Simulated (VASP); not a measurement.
# As in VASP: single point with revPBE+D3(BJ)

Aim: the single point of As with revPBE+D3(BJ).

Everything below comes from runs of VASP 6.6.1. Logs are shortened: lines on timing, memory, paths and dates and some standing lists are left out, and cuts for length are marked.

### Step 1. The cell of the first run

The cell holds a slab with vacuum, 6 atoms: a = 6.175 Å, b = 6.175 Å, c = 23.300 Å, α = 90.00°, β = 90.00°, γ = 120.00°.

### Step 2. Single point, revPBE+D3(BJ)

INCAR

```
SYSTEM = As
PREC = Accurate
ENCUT = 400
EDIFF = 1E-6
ISMEAR = 0
SIGMA = 0.04
LREAL = .FALSE.
LASPH = .TRUE.
NELM = 120
ALGO = Normal
ISIF = 2
LWAVE = .FALSE.
LCHARG = .FALSE.
LDIPOL = .TRUE.
IDIPOL = 3
DIPOL = 0.5 0.5 0.650
GGA = RE
IVDW = 12
NBANDS = 24
GGA_COMPAT = .FALSE.
NELMDL = -8
```

KPOINTS

```
regular mesh
0
G
  6 6 1
  0 0 0
```

POSCAR

```
As
1.0
   -0.0000000286      6.1748587849      0.0000000000
   -5.3475845582     -3.0874294172      0.0000000000
    0.0000000000      0.0000000000     23.2999602801
As
6
Direct
    0.5000000000      0.0000000000      0.6160659296
    0.1666666667      0.3333333333      0.6150996046
    0.8333333333      0.6666666667      0.6254504372
    0.1821950366      0.6655357229      0.6811353291
    0.8344642771      0.0166593138      0.6811353291
    0.4833406862      0.3178049634      0.6811353291
```

Potentials or basis: VASP PAW PBE potentials, release 64 (As).

The run is started by

```bash
$ cat potpaw_PBE.64/As/POTCAR > POTCAR
$ mpirun -np 1 vasp_std > vasp.out
```

OUTCAR:

```text
SYSTEM = As
   PREC = Accurate
   ENCUT = 400
   EDIFF = 1E-6
   ISMEAR = 0
   LREAL = .FALSE.
   LASPH = .TRUE.
   NELM = 120
   ISIF = 2
   GGA = RE
   IVDW = 12
   NELMDL = -8
 IVDW          = 12

 ion  position               nearest neighbor table
   1  0.500  0.000  0.616-   5 2.52   4 2.52   6 2.52
   2  0.167  0.333  0.615-   6 2.53   5 2.53   4 2.53
   3  0.833  0.667  0.625-   5 2.52   4 2.52   6 2.52
   4  0.182  0.666  0.681-   3 2.52   1 2.52   2 2.53
   5  0.834  0.017  0.681-   3 2.52   1 2.52   2 2.53
   6  0.483  0.318  0.681-   3 2.52   1 2.52   2 2.53

  LATTYP: Found a hexagonal cell.
 ALAT       =     6.1748587849
 C/A-ratio  =     3.7733592122

  Lattice vectors:

 A1 = (  -0.0000000286,   6.1748587849,   0.0000000000)
 A2 = (  -5.3475845582,  -3.0874294172,   0.0000000000)
 A3 = (   0.0000000000,   0.0000000000,  23.2999602801)

Analysis of symmetry for initial positions (statically):
=====================================================================
 Subroutine PRICEL returns:
 Original cell was already a primitive cell.

 Routine SETGRP: Setting up the symmetry group for a
 hexagonal supercell.

 Subroutine GETGRP returns: Found  3 space group operations
 (whereof  1 operations were pure point group operations)
 out of a pool of 24 trial point group operations.

The static configuration has the point symmetry C_1 .
 The point group associated with its full space group is C_3 .

Analysis of symmetry for dynamics (positions and initial velocities):
=====================================================================
 Subroutine PRICEL returns:
 Original cell was already a primitive cell.

 Routine SETGRP: Setting up the symmetry group for a
 hexagonal supercell.

 Subroutine GETGRP returns: Found  3 space group operations
 (whereof  1 operations were pure point group operations)
 out of a pool of 24 trial point group operations.

The dynamic configuration has the point symmetry C_1 .
 The point group associated with its full space group is C_3 .

 Subroutine INISYM returns: Found  3 space group operations
 (whereof  1 operations are pure point group operations),
 and found     1 'primitive' translations

----------------------------------------------------------------------------------------

                                     Primitive cell

  volume of cell :     769.3782
[... 87 lines left out ...]
   ISYM   =      2    0-nonsym 1-usesym 2-fastsym
   POTIM  = 0.5000    time-step for ionic-motion
   TEBEG  =    0.0;   TEEND  =   0.0 temperature during run
   PSTRESS=    0.0 pullay stress
   NELECT =      30.0000    total number of electrons
   NUPDOWN=      -1.0000    fix difference up-down
   EMIN   =  10.00;   EMAX   =-10.00  energy-range for DOS
   EFERMI =   0.00;   METHOD = LEGACY
   ISMEAR =     0;   SIGMA  =   0.04  broadening in eV -4-tet -1-fermi 0-gaus
   EFERMI_NEDOS =   21; number of points for ismear=-14 and -15
   IALGO  =     38    algorithm
   IMIX   =      4    mixing-type and parameters
     AMIX     =   0.40;   BMIX     =  1.00
     AMIX_MAG =   1.60;   BMIX_MAG =  1.00
  volume/ion in A,a.u.               =     128.23       865.34
  Fermi-wavevector in a.u.,A,eV,Ry     =   0.555139  1.049061  4.193038  0.308180
  Thomas-Fermi vector in A             =   1.588747
   LORBIT       =      0    0 simple, 1 ext, 2 COOP (PROOUT), +10 PAW based schemes
   GGA     = RE    functional components
   LHFCALC =     F    Hartree Fock is set to
   AEXX    =    0.0000 exact exchange contribution
   IVDW    =    12    specifies the selected vdW correction
   LEPSILON=     F    determine dielectric tensor
   LRPA    =     F    only Hartree local field effects (RPA)
 non-spin polarized calculation
 Gauss-broadening in eV      SIGMA  =   0.04
  energy-cutoff  :      400.00
  volume of cell :      769.38
 maximum number of plane-waves:     14022
   NGX = 21   NGY = 21   NGZ = 75

 dipolmoment           0.000000      0.000000      0.000006 electrons x Angstroem

 number of electron      30.0000000 magnetization

 dipolmoment           0.000000      0.000000     -0.000017 electrons x Angstroem

 Free energy of the ion-electron system (eV)
  ---------------------------------------------------
  ext. energy  EPLUGINS =         0.00000000
  ---------------------------------------------------
  free energy    TOTEN  =       -26.39940406 eV

  energy without entropy =      -26.39940406  energy(sigma->0) =      -26.39940406

 E-fermi :  -3.0557     XC(G=0):  -2.2748

 val. band max:       -3.2379785934   @ k =   0.0000   0.0000   0.0000
 cond. band min:      -1.9191231084   @ k =   0.3333   0.3333   0.0000
 fundamental gap:      1.3188554850
 Fermi energy:        -3.0557378954

 k-point     1 :       0.0000    0.0000    0.0000
  band No.  band energies     occupation
      1     -16.9531      2.00000
      2     -13.3744      2.00000
      3     -13.3381      2.00000
      4     -13.3381      2.00000
      5     -13.3118      2.00000
      6     -10.9170      2.00000
[... 205 lines left out ...]
     23       1.1328      0.00000
     24       1.1404      0.00000

------------------------ aborting loop because EDIFF is reached ----------------------------------------

 vacuum level on the upper side and lower side of the slab       (xc-potential included)        -0.010        -0.011

 Edisp (eV)   -2.58856

 E8    (eV) :    -1.8595

  FORCE on cell =-STRESS in cart. coord.  units (eV):
  Direction    XX          YY          ZZ          XY          YZ          ZX
  --------------------------------------------------------------------------------------
  -------------------------------------------------------------------------------------
  Total      -0.81578    -0.81578    -2.55588     0.00000     0.00000    -0.00000
  in kB      -1.69881    -1.69881    -5.32244     0.00000     0.00000    -0.00000
  external pressure =       -2.91 kB  Pullay stress =        0.00 kB

 VOLUME and BASIS-vectors are now :
 -----------------------------------------------------------------------------
  energy-cutoff  :      400.00
  volume of cell :      769.38
      direct lattice vectors                 reciprocal lattice vectors
    -0.000000029  6.174858785  0.000000000    -0.093500158  0.161947023  0.000000000
    -5.347584558 -3.087429417  0.000000000    -0.187000315 -0.000000001  0.000000000
     0.000000000  0.000000000 23.299960280     0.000000000  0.000000000  0.042918528

 POSITION                                       TOTAL-FORCE (eV/Angst)
 -----------------------------------------------------------------------------------
     -0.00000      3.08743     14.35431        -0.000000     -0.000000      0.686156
     -1.78253     -0.00000     14.33180        -0.000000     -0.000000      0.784205
     -3.56506      3.08743     14.57297        -0.000000     -0.000000      0.221043
     -3.55901     -0.92977     15.87043         0.010463     -0.120213     -0.563801
     -0.08909      5.10126     15.87043         0.098875      0.069168     -0.563801
     -1.69949      2.00336     15.87043        -0.109339      0.051045     -0.563801
 -----------------------------------------------------------------------------------
    total drift:                                0.000000     -0.000000      0.000034

  FREE ENERGIE OF THE ION-ELECTRON SYSTEM (eV)
  ---------------------------------------------------
  free  energy   TOTEN  =       -28.9879611928 eV

  energy  without entropy=      -28.9879611928  energy(sigma->0) =      -28.98796119

 vacuum level on the upper side and lower side of the slab         1.609         1.608
```

stdout:

```text
POSCAR found type information on POSCAR As
 POSCAR found :  1 types and       6 ions
 scaLAPACK will be used
 -----------------------------------------------------------------------------
|                                                                             |
|                                                                             |
|     You enforced a specific xc type in the INCAR file but a different       |
|     I HOPE YOU KNOW WHAT YOU ARE DOING!                                     |
|                                                                             |
 -----------------------------------------------------------------------------

 LDA part: xc-table for (Slater+PW92), standard interpolation
 POSCAR, INCAR and KPOINTS ok, starting setup
 FFT: planning ... GRIDC
 FFT: planning ... GRID_SOFT
 FFT: planning ... GRID
 WAVECAR not read
 entering main loop
```

Wall time 3.9 min (1 thread of Intel Xeon 8481C, shared host); peak memory 0.55 GiB.

Results:

- Free energy: -28.9880 eV
- Largest force: 0.784 eV/Å
- Band gap on the k mesh: 1.32 eV
- Dispersion energy per atom: -0.431 eV

Forces on the atoms (eV/Å):
```
As   0.000  0.000  0.686
As   0.000  0.000  0.784
As   0.000  0.000  0.221
As   0.010 -0.120 -0.564
As   0.099  0.069 -0.564
As  -0.109  0.051 -0.564
```

Levels at points of the mesh, in eV from the valence-band top:
```tsv
k point	band 11	band 12	band 13	band 14	band 15	band 16	band 17	band 18	band 19	band 20
(0.00, 0.00, 0.00)	-2.36	-2.11	-1.07	0.00	0.00	1.54	1.54	1.99	3.33	3.33
(0.50, 0.00, 0.00)	-2.23	-2.00	-1.94	-1.02	-0.68	1.78	2.39	2.46	2.63	3.21
```

Caveat: the PAW data sets were made with another functional, which shifts forces and pressure a little.
